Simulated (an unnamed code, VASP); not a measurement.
**Si4Cl in VASP and in the unnamed code**

```
CELL_PARAMETERS angstrom
3.84666 0.00000 0.00000
-1.92333 3.33131 0.00000
0.00000 0.00000 28.36750
ATOMIC_POSITIONS crystal
Si 0.00000 0.00000 0.31922
Si 0.66667 0.33333 0.34670
Si 0.66667 0.33333 0.43020
Si 0.33333 0.66667 0.45831
Si 0.33333 0.66667 0.54169
Si 0.00000 0.00000 0.56981
Si 0.00000 0.00000 0.65330
Si 0.66667 0.33333 0.68078
Cl 0.66667 0.33333 0.75393
Cl 0.00000 0.00000 0.24607
```

Alike in both runs: functional PBE; k mesh 9 × 9 × 1; occupations gaussian, width 0.03 eV; no spin polarisation.

The unnamed code relaxed the structure, and its values are those at the end. VASP's run is a single point on that final structure, the one shown.

|  | VASP | unnamed code |
| --- | --- | --- |
| version | VASP 6.6.1 | unnamed code |
| potentials or method | VASP PAW PBE potentials, release 64 (Si, Cl) | scalar-relativistic, plane waves, PAW |
| plane-wave cutoff (eV) | 400 | 420 |
| valence electrons in the cell | 46 | 46 |

VASP gave:

* gap on the k mesh at the Fermi level (eV): 0.87
* least direct gap on the mesh (eV): 1.60
* rms of the force components (eV/Å): 0.015

Q: Estimate the unnamed code's values.

A: gap on the k mesh at the Fermi level (eV): 0.87; least direct gap on the mesh (eV): 1.60; rms of the force components (eV/Å): 0.000.

The functional is the same, so the differences come from potentials, cutoffs and numerics. The unnamed code's warnings: structure snapped to symmetry.

Time and hardware:

|  | VASP | unnamed code |
| --- | --- | --- |
| wall time | not given | 18 s |
| run on | 1 core | 2 threads |
| processor | Intel Xeon 8259CL | Intel Xeon 6975P-C (Granite Rapids) |
| launch command | `mpirun -np 1 vasp_std > vasp.out` | `dft run input.yaml --threads 2 --pin off --max-ram 5120MiB --backend cpu --events-out ev --progress --plain --runs-dir out` |

Each run was timed once on a shared host, so it is rough. The unnamed code's time covers its whole relaxation, of 4 steps. The unnamed code was a development build.
